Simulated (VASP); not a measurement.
# C (Fd-3m) in VASP: further runs

The runs below take C through relaxation of cell and atoms, single point, with PBE.

Everything below comes from runs of VASP 6.6.1. Logs are shortened: lines on timing, memory, paths and dates and some standing lists are left out, and cuts for length are marked.

## Step 1: The cell of the first run

It takes space group Fd-3m (No. 227, cubic). The conventional cell has a = 3.561 Å, b = 3.561 Å, c = 3.561 Å, α = 90.00°, β = 90.00°, γ = 90.00°. C (site symmetry -43m) has 4 C at 1.54 Å within 2.1 Å.

## Step 2: Relaxation of cell and atoms, PBE, target pressure 4 GPa, at which the enthalpy is minimised

INCAR reads:

```
ALGO = Normal
EDIFF = 1E-7
EDIFFG = -0.004
ENCUT = 600
GGA = PE
GGA_COMPAT = False
IBRION = 2
ISIF = 3
ISMEAR = 0
LASPH = True
LCHARG = False
LREAL = False
LWAVE = False
NELM = 120
NELMIN = 4
NSW = 70
PREC = Accurate
PSTRESS = 40.0
SIGMA = 0.02
```

KPOINTS reads:

```
k-points
0
Gamma
  18 18 18
```

POSCAR reads:

```
C
1.0
    0.0000000000      1.7803952785      1.7803952785
    1.7803952785      0.0000000000      1.7803952785
    1.7803952785      1.7803952785      0.0000000000
C
2
Direct
    0.0000000000      0.0000000000      0.0000000000
    0.2500000000      0.2500000000      0.2500000000
```

Potentials or basis: VASP PAW PBE potentials, release 64 (C).

The run is started by

```
$ cat potpaw_PBE.64/C/POTCAR > POTCAR
$ mpirun -np 1 vasp_std > vasp.out
```

OUTCAR:

```text
EDIFF = 1E-7
   EDIFFG = -0.004
   ENCUT = 600
   GGA = PE
   IBRION = 2
   ISIF = 3
   ISMEAR = 0
   LASPH = True
   LREAL = False
   NELM = 120
   NELMIN = 4
   NSW = 70
   PREC = Accurate
   PSTRESS = 40.0

 ion  position               nearest neighbor table
   1  0.000  0.000  0.000-   2 1.54   2 1.54   2 1.54   2 1.54
   2  0.250  0.250  0.250-   1 1.54   1 1.54   1 1.54   1 1.54

  LATTYP: Found a face centered cubic cell.
 ALAT       =     3.5607905570

  Lattice vectors:

 A1 = (   0.0000000000,   1.7803952785,   1.7803952785)
 A2 = (   1.7803952785,   0.0000000000,   1.7803952785)
 A3 = (   1.7803952785,   1.7803952785,   0.0000000000)

Analysis of symmetry for initial positions (statically):
=====================================================================
 Subroutine PRICEL returns:
 Original cell was already a primitive cell.

 Routine SETGRP: Setting up the symmetry group for a
 face centered cubic supercell.

 Subroutine GETGRP returns: Found 48 space group operations
 (whereof 24 operations were pure point group operations)
 out of a pool of 48 trial point group operations.

The static configuration has the point symmetry T_d .
 The point group associated with its full space group is O_h .

Analysis of symmetry for dynamics (positions and initial velocities):
=====================================================================
 Subroutine PRICEL returns:
 Original cell was already a primitive cell.

 Routine SETGRP: Setting up the symmetry group for a
 face centered cubic supercell.

 Subroutine GETGRP returns: Found 48 space group operations
 (whereof 24 operations were pure point group operations)
 out of a pool of 48 trial point group operations.

The dynamic configuration has the point symmetry T_d .
 The point group associated with its full space group is O_h .

 Subroutine INISYM returns: Found 48 space group operations
 (whereof 24 operations are pure point group operations),
 and found     1 'primitive' translations

----------------------------------------------------------------------------------------

                                     Primitive cell

  volume of cell :      11.2870

  direct lattice vectors                    reciprocal lattice vectors
     0.000000000  1.780395278  1.780395278    -0.280836512  0.280836512  0.280836512
     1.780395278  0.000000000  1.780395278     0.280836512 -0.280836512  0.280836512
     1.780395278  1.780395278  0.000000000     0.280836512  0.280836512 -0.280836512

  length of vectors
     2.517859149  2.517859149  2.517859149     0.486423107  0.486423107  0.486423107

  position of ions in fractional coordinates (direct lattice)
     0.000000000  0.000000000  0.000000000
     0.250000000  0.250000000  0.250000000

  ion indices of the primitive-cell ions
   primitive index   ion index
                 1           1
                 2           2

----------------------------------------------------------------------------------------

 KPOINTS: k-points

Automatic generation of k-mesh.
 Grid dimensions read from file:
 generate k-points for:   18   18   18

 Generating k-lattice:

  Cartesian coordinates                     Fractional coordinates (reciprocal lattice)
    -0.015602028  0.015602028  0.015602028     0.055555556  0.000000000  0.000000000
     0.015602028 -0.015602028  0.015602028     0.000000000  0.055555556  0.000000000
     0.015602028  0.015602028 -0.015602028     0.000000000  0.000000000  0.055555556

  Length of vectors
     0.027023506  0.027023506  0.027023506

  Shift w.r.t. Gamma in fractional coordinates (k-lattice)
     0.000000000  0.000000000  0.000000000

 Subroutine IBZKPT returns following result:
 ===========================================

 Found    195 irreducible k-points:

 Following reciprocal coordinates:
            Coordinates               Weight
  0.000000  0.000000  0.000000      1.000000
  0.055556  0.000000  0.000000      8.000000
  0.111111  0.000000  0.000000      8.000000
  0.166667  0.000000  0.000000      8.000000
  0.222222  0.000000  0.000000      8.000000
  0.277778  0.000000  0.000000      8.000000
[... 16 lines left out ...]
 -0.277778  0.055556  0.000000     24.000000
 -0.222222  0.055556  0.000000     24.000000
 [... further k-points ...]
   k-points           NKPTS =    195   k-points in BZ     NKDIM =    195   number of bands    NBANDS=      8
   number of dos      NEDOS =    301   number of ions     NIONS =      2
   total plane-waves  NPLWV =   8000
   dimension x,y,z NGX =    20 NGY =   20 NGZ =   20
   dimension x,y,z NGXF=    40 NGYF=   40 NGZF=   40
   ions per type =               2
   NGX,Y,Z   is equivalent  to a cutoff of  13.21, 13.21, 13.21 a.u.
   NGXF,Y,Z  is equivalent  to a cutoff of  26.41, 26.41, 26.41 a.u.
 SYSTEM =  unknown system
   PREC   = accura    normal or accurate (medium, high low for compatibility)
   ISTART =      0    job   : 0-new  1-cont  2-samecut
[... 37 lines left out ...]
   LRPA    =     F    only Hartree local field effects (RPA)
 conjugate gradient relaxation of ions
 non-spin polarized calculation
 Gauss-broadening in eV      SIGMA  =   0.02
  energy-cutoff  :      600.00
  volume of cell :       11.29
 maximum number of plane-waves:       388
   NGX =  9   NGY =  9   NGZ =  9

 number of electron       7.9999999 magnetization

 Free energy of the ion-electron system (eV)
  ---------------------------------------------------
  ext. energy  EPLUGINS =         0.00000000
  ---------------------------------------------------
  free energy    TOTEN  =       -18.18880592 eV

  energy without entropy =      -18.18880592  energy(sigma->0) =      -18.18880592

 E-fermi :   9.8819     XC(G=0): -13.2759

 val. band max:        9.8010863863   @ k =   0.0000   0.0000   0.0000
 cond. band min:      13.9604358505   @ k =   0.3889   0.3889   0.0000
 fundamental gap:      4.1593494642
 Fermi energy:         9.8818968562

 k-point     1 :       0.0000    0.0000    0.0000
  band No.  band energies     occupation
      1     -11.7428      2.00000
      2       9.8011      2.00000
      3       9.8011      2.00000
      4       9.8011      2.00000
      5      15.4051      0.00000
      6      15.4051      0.00000
      7      15.4051      0.00000
      8      23.2474      0.00000

 k-point     2 :       0.0556    0.0000    0.0000
  band No.  band energies     occupation
      1     -11.6572      2.00000
      2       9.2088      2.00000
      3       9.6488      2.00000
      4       9.6488      2.00000
      5      15.6039      0.00000
      6      15.6039      0.00000
      7      15.7687      0.00000
      8      23.3190      0.00000

 k-point     3 :       0.1111    0.0000    0.0000
  band No.  band energies     occupation
      1     -11.4002      2.00000
      2       7.7973      2.00000
      3       9.2626      2.00000
      4       9.2626      2.00000
      5      16.1129      0.00000
      6      16.1129      0.00000
      7      16.5118      0.00000
      8      23.5319      0.00000

 k-point     4 :       0.1667    0.0000    0.0000
  band No.  band energies     occupation
      1     -10.9734      2.00000
      2       6.0309      2.00000
      3       8.7727      2.00000
      4       8.7727      2.00000
      5      16.7536      0.00000
      6      16.7536      0.00000
      7      17.2274      0.00000
      8      23.8709      0.00000

 k-point     5 :       0.2222    0.0000    0.0000
  band No.  band energies     occupation
      1     -10.3796      2.00000
      2       4.1402      2.00000
      3       8.2775      2.00000
      4       8.2775      2.00000
      5      17.3604      0.00000
      6      17.3604      0.00000
      7      17.7802      0.00000
      8      24.2951      0.00000
[... 177 lines left out ...]
 k-point    22 :      -0.3333    0.0556    0.0000
  band No.  band energies     occupation
      1      -8.3100      2.00000
      2      -0.1356      2.00000
      3       6.7342      2.00000
      4       7.5436      2.00000
      5      18.0502      0.00000
      6      18.4258      0.00000
      7      18.7499      0.00000
      8      25.0396      0.00000

 k-point    23 :      -0.2778    0.0556    0.0000
  band No.  band energies     occupation
      1      -9.2637      2.00000
      2       1.6649      2.00000
      3       6.9800      2.00000
      4       7.9653      2.00000
      5      17.7044      0.00000
      6      18.3536      0.00000
      7      18.4943      0.00000
      8      24.6381      0.00000

 k-point    24 :      -0.2222    0.0556    0.0000
  band No.  band energies     occupation
      1     -10.0706      2.00000
      2       3.5390      2.00000
      3       7.3357      2.00000
      4       8.4458      2.00000
      5      17.2119      0.00000
      6      18.0380      0.00000
      7      18.1502      0.00000
      8      24.2379      0.00000

 [... further k-points ...]

------------------------ aborting loop because EDIFF is reached ----------------------------------------

  FORCE on cell =-STRESS in cart. coord.  units (eV):
  Direction    XX          YY          ZZ          XY          YZ          ZX
  --------------------------------------------------------------------------------------
  -------------------------------------------------------------------------------------
  Total        0.2827034      0.2827034      0.2827034     -0.0000000      0.0000000      0.0000000
  in kB       40.1293691     40.1293691     40.1293691     -0.0000000      0.0000000      0.0000000
  external PRESSURE =       0.1293691 kB  Pullay stress =      40.0000000 kB

 VOLUME and BASIS-vectors are now :
 -----------------------------------------------------------------------------
  energy-cutoff  :      600.00
  volume of cell :       11.29
      direct lattice vectors                 reciprocal lattice vectors
     0.000000000  1.780395278  1.780395278    -0.280836512  0.280836512  0.280836512
     1.780395278  0.000000000  1.780395278     0.280836512 -0.280836512  0.280836512
     1.780395278  1.780395278  0.000000000     0.280836512  0.280836512 -0.280836512

 POSITION                                       TOTAL-FORCE (eV/Angst)
 -----------------------------------------------------------------------------------
      0.00000      0.00000      0.00000        -0.000000      0.000000     -0.000000
      0.89020      0.89020      0.89020         0.000000     -0.000000      0.000000
 -----------------------------------------------------------------------------------
    total drift:                                0.000000      0.000000      0.000000

  FREE ENERGIE OF THE ION-ELECTRON SYSTEM (eV)
  ---------------------------------------------------
  free  energy   TOTEN  =       -18.1888059213 eV

  energy  without entropy=      -18.1888059213  energy(sigma->0) =      -18.18880592

  enthalpy is  TOTEN    =       -17.9070138909 eV   P V=        0.2817920304

 reached required accuracy - stopping structural energy minimisation
```

Wall time 30 s (1 thread of Intel Xeon 8481C, shared host); peak memory 0.13 GiB.

What came out:

* Free energy: -18.1888 eV
* Pressure after relaxing: 4.0 GPa
* Band gap on the k mesh: 4.16 eV (least direct gap 5.60 eV)

Final structure:
```
C
1.0
     0.00000    1.78040    1.78040
     1.78040    0.00000    1.78040
     1.78040    1.78040    0.00000
C
2
Direct
  0.00000 0.00000 0.00000
  0.25000 0.25000 0.25000
```

Caveat: the relaxation stopped at its first step, so nothing moved; the cell is relaxed towards a set pressure, so the run minimises the enthalpy, not the energy. A k mesh can miss the band edges.

## Step 3: Relaxation of cell and atoms, PBE, target pressure 0.96 GPa, at which the enthalpy is minimised

This run uses another cell than the first one, of 5.66 Å³/atom.

INCAR reads:

```
SYSTEM = C
ALGO = Normal
EDIFF = 1E-7
EDIFFG = -0.004
ENCUT = 600
GGA = PE
GGA_COMPAT = .FALSE.
IBRION = 2
ISIF = 3
ISMEAR = 0
LASPH = .TRUE.
LCHARG = .FALSE.
LREAL = .FALSE.
LWAVE = .FALSE.
NELM = 120
NELMIN = 4
NSW = 70
PREC = Accurate
PSTRESS = 9.6
SIGMA = 0.02
```

KPOINTS reads:

```
k-points
0
G
  18 18 18
  0 0 0
```

POSCAR reads:

```
C
1.0
    0.0000000000      1.7825275635      1.7825275635
    1.7825275635      0.0000000000      1.7825275635
    1.7825275635      1.7825275635      0.0000000000
C
2
Direct
    0.0000000000      0.0000000000      0.0000000000
    0.2500000000      0.2500000000      0.2500000000
```

Potentials or basis: VASP PAW PBE potentials, release 64 (C).

The run is started by

```
$ cat potpaw_PBE.64/C/POTCAR > POTCAR
$ mpirun -np 1 vasp_std > vasp.out
```

Run time: 36 s. Hardware: 1 thread of Intel Xeon 8481C, shared host; peak memory 0.12 GiB.

The run converged. Its results:

| Property | Result |
| --- | --- |
| Free energy | -18.1902 eV |
| Relaxed volume | 5.68 Å³/atom |
| Relaxed cell | a = 2.524 Å, b = 2.524 Å, c = 2.524 Å, α = 60.00°, β = 60.00°, γ = 60.00° |
| Space group after relaxing (to 0.1 Å) | Fd-3m (No. 227) |
| Energy change on relaxing (the run minimises the enthalpy) | -0.2 meV/atom |
| Ionic steps | 3 |
| Pressure after relaxing | 1.0 GPa |
| Band gap on the k mesh | 4.14 eV (least direct gap 5.59 eV) |

The path:
```
step  energy change (eV)  largest force (eV/Å)  pressure (GPa)  volume (Å³)
   1              0.0000                0.0000            2.41        11.33
   2             -0.0004                0.0000           -0.81        11.41
   3             -0.0004                0.0000            0.97        11.36
```

Final structure:
```
C
1.0
     0.00000    1.78448    1.78448
     1.78448    0.00000    1.78448
     1.78448    1.78448    0.00000
C
2
Direct
  0.00000 0.00000 0.00000
  0.25000 0.25000 0.25000
```

Levels at points of the mesh, in eV from the valence-band top:
```tsv
k point	band 1	band 2	band 3	band 4	band 5	band 6	band 7	band 8
(0.00, 0.00, 0.00)	-21.45	0.00	0.00	0.00	5.59	5.59	5.59	13.29
(0.50, 0.00, 0.00)	-15.69	-13.35	-2.79	-2.79	8.45	8.45	8.82	15.68
(0.50, 0.50, 0.00)	-12.75	-12.75	-6.29	-6.29	4.76	4.76	16.78	16.78
```

Caveat: the cell is relaxed towards a set pressure, so the run minimises the enthalpy, not the energy. Zero-point motion and thermal expansion aren't in these numbers.

## Step 4: Relaxation of cell and atoms, PBE, target pressure 8 GPa, at which the enthalpy is minimised

This run uses another cell than the first one, of 5.62 Å³/atom.

INCAR reads:

```
PREC = Accurate
ENCUT = 600
EDIFF = 1E-7
ISMEAR = 0
SIGMA = 0.02
LREAL = F
LASPH = T
NELM = 120
ALGO = Normal
ISIF = 3
LWAVE = F
LCHARG = F
GGA = PE
IBRION = 2
NSW = 70
EDIFFG = -0.004
PSTRESS = 80.0
GGA_COMPAT = F
NELMIN = 4
```

KPOINTS reads:

```
Automatic mesh
0
Gamma
  18 18 18
```

POSCAR reads:

```
C
1.0
    0.0000000000      1.7777610816      1.7777610816
    1.7777610816      0.0000000000      1.7777610816
    1.7777610816      1.7777610816      0.0000000000
C
2
Direct
    0.0000000000      0.0000000000      0.0000000000
    0.2500000000      0.2500000000      0.2500000000
```

The run is started by

```
$ cat potpaw_PBE.64/C/POTCAR > POTCAR
$ mpirun -np 1 vasp_std > vasp.out
```

Run time: 60 s. Hardware: 1 thread of Intel Xeon 8481C, shared host; peak memory 0.13 GiB.

Results (log left out):

```
Free energy                                                : -18.1849 eV
Relaxed volume                                             : 5.59 Å³/atom
Relaxed cell                                               : a = 2.511 Å, b = 2.511 Å, c = 2.511 Å, α = 60.00°, β = 60.00°, γ = 60.00°
Space group after relaxing (to 0.1 Å)                      : Fd-3m (No. 227)
Energy change on relaxing (the run minimises the enthalpy) : +1.1 meV/atom
Ionic steps                                                : 3
Pressure after relaxing                                    : 8.0 GPa
Band gap on the k mesh                                     : 4.18 eV (least direct gap 5.63 eV)
```

Step by step:
| step | energy change (eV) | largest force (eV/Å) | pressure (GPa) | volume (Å³) |
| --- | --- | --- | --- | --- |
| 1 | 0.0000 | 0.0000 | 6.03 | 11.24 |
| 2 | 0.0058 | 0.0000 | 10.67 | 11.13 |
| 3 | 0.0021 | 0.0000 | 8.01 | 11.19 |

Final structure:
```cif
data_structure
_symmetry_space_group_name_H-M 'P 1'
_symmetry_Int_Tables_number 1
_cell_length_a 2.5105
_cell_length_b 2.5105
_cell_length_c 2.5105
_cell_angle_alpha 60.000
_cell_angle_beta 60.000
_cell_angle_gamma 60.000
_cell_volume 11.19
loop_
_atom_site_label
_atom_site_type_symbol
_atom_site_fract_x
_atom_site_fract_y
_atom_site_fract_z
_atom_site_occupancy
C1 C 0.00000 0.00000 0.00000 1
C2 C 0.25000 0.25000 0.25000 1
```

Levels at points of the mesh, in eV from the valence-band top:
```tsv
k point	band 2	band 3	band 4	band 5	band 6	band 7
(0.00, 0.00, 0.00)	0.00	0.00	0.00	5.63	5.63	5.63
(0.50, 0.00, 0.00)	-13.53	-2.84	-2.84	8.52	8.52	9.04
(0.50, 0.50, 0.00)	-12.86	-6.38	-6.38	4.79	4.79	17.01
```

Caveat: the cell is relaxed towards a set pressure, so the run minimises the enthalpy, not the energy.

## Step 5: Single point, PBE

This run uses another cell than the first one, of 5.68 Å³/atom.

INCAR reads:

```
SYSTEM = C
  PREC = Accurate
  ENCUT = 600
  EDIFF = 1E-6
  ISMEAR = 0
  SIGMA = 0.02
  LREAL = .FALSE.
  LASPH = .TRUE.
  NELM = 120
  ALGO = Normal
  ISIF = 2
  LWAVE = .FALSE.
  LCHARG = .TRUE.
  GGA = PE
  LELF = .TRUE.
  LVHAR = .TRUE.
  NBANDS = 11
  GGA_COMPAT = .FALSE.
```

KPOINTS reads:

```
Automatic mesh
0
G
  18 18 18
  0 0 0
```

POSCAR reads:

```
C
1.0
    0.0000000000      1.7844285818      1.7844285818
    1.7844285818      0.0000000000      1.7844285818
    1.7844285818      1.7844285818      0.0000000000
C
2
Direct
    0.0000000000      0.0000000000      0.0000000000
    0.2500000000      0.2500000000      0.2500000000
```

The run is started by

```
$ cat potpaw_PBE.64/C/POTCAR > POTCAR
$ mpirun -np 1 vasp_std > vasp.out
```

It took 21 s on 1 thread of Intel Xeon 8481C, shared host; peak memory 0.13 GiB.

The run converged. Its results:

```
Free energy            : -18.1903 eV
Pressure               : 1.0 GPa
Band gap on the k mesh : 4.14 eV (least direct gap 5.59 eV)
```

Levels at points of the mesh, in eV from the valence-band top:
```tsv
k point	band 2	band 3	band 4	band 5	band 6	band 7
(0.00, 0.00, 0.00)	0.00	0.00	0.00	5.59	5.59	5.59
(0.50, 0.00, 0.00)	-13.35	-2.80	-2.80	8.45	8.45	8.82
(0.50, 0.50, 0.00)	-12.75	-6.29	-6.29	4.76	4.76	16.78
```

A k mesh can miss the band edges.

## Step 6: Summary

| task | cell | gap on the mesh (eV) | pressure (GPa) |
| --- | --- | --- | --- |
| relaxation of cell and atoms | relaxed to 4 GPa from a = 2.518 Å, angles 60.0°, 2 atoms | 4.16 | 4.0 |
| relaxation of cell and atoms | relaxed to 0.96 GPa from a = 2.521 Å, angles 60.0°, 2 atoms | 4.14 | 1.0 |
| relaxation of cell and atoms | relaxed to 8 GPa from a = 2.514 Å, angles 60.0°, 2 atoms | 4.18 | 8.0 |
| single point | a = 2.524 Å, angles 60.0°, 2 atoms | 4.14 | 1.0 |

Alike in all rows: level PBE; potentials or basis VASP PAW PBE potentials, release 64 (C); no spin polarisation; k mesh 18 × 18 × 18; cutoff (eV) 600; smearing gaussian 0.02 eV.

Caveats: the cell is relaxed towards a set pressure, so the run minimises the enthalpy, not the energy (at least some runs); the relaxation stopped at its first step, so nothing moved (at least some runs).

Total energies depend on the potentials used, so only differences within one code and one set of settings carry meaning.
